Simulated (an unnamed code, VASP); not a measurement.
## Two plane-wave programs on MgO

```xyz
12
Lattice="2.0806 -2.0806 0.0000 2.0806 0.0000 -2.0806 9.5646 8.7844 8.0041" Properties=species:S:1:pos:R:3 pbc="T T T"
Mg    5.2015    1.0403    3.1209
Mg    3.1209    1.0403    1.0403
Mg    7.2822    3.1209    3.1209
Mg   11.4434    5.2015    5.2015
Mg    7.2822    5.2015    5.2015
Mg    3.1209   -1.0403   -1.0403
O     5.2015    1.0403    1.0403
O     1.0403    1.0403    1.0403
O     5.2015    3.1209    3.1209
O     9.3628    5.2015    5.2015
O     9.3628    3.1209    3.1209
O     9.3628    7.2822    7.2822
```

Alike in both runs: task single point; functional LDA; k mesh 9 × 9 × 2; occupations gaussian, width 0.05 eV; no spin polarisation.

```csv
,VASP,unnamed code
version,VASP 6.6.1,unnamed code
potentials or method,"VASP PAW LDA potentials, release 64 (Mg, O), cutoff 520 eV","scalar-relativistic, plane waves, PAW"
valence electrons in the cell,48,96
```

```csv
,VASP,unnamed code,unnamed code less VASP
gap on the k mesh at the Fermi level (eV),0.26,0.30,+0.041
least direct gap on the mesh (eV),0.26,0.30,+0.041
pressure (GPa),-4.3,-2.6,+1.68
"traceless stress, the component that is largest in VASP (GPa)",-5.63,-5.64,-0.005
rms of the force components (eV/Å),0.831,0.830,-0.0012
```

LDA's correlation is that of Perdew and Zunger in VASP and of Perdew and Wang (1992) in the unnamed code. Atom by atom the forces differ by 0.007 eV/Å (rms over components). VASP's potentials hold 48 valence electrons a cell and the unnamed code's 96, so a difference there can come from the potentials and not from the codes.

Time and hardware:

|  | VASP | unnamed code |
| --- | --- | --- |
| wall time | not given | 56 s |
| run on | 1 core | 2 threads |
| processor | AMD EPYC 9R14 (Zen 4) | Arm Neoverse N1 |
| launch command | `mpirun -np 1 vasp_std > vasp.out` | `dft run input.yaml --threads 2 --pin off --max-ram 4096MiB --backend cpu --events-out ev --progress --plain --runs-dir out` |

Each time is that of a single run on a host shared with other jobs, which can slow it. A run may also have computed things that aren't shown. The unnamed code was a development build. These times show the scale of the cost.
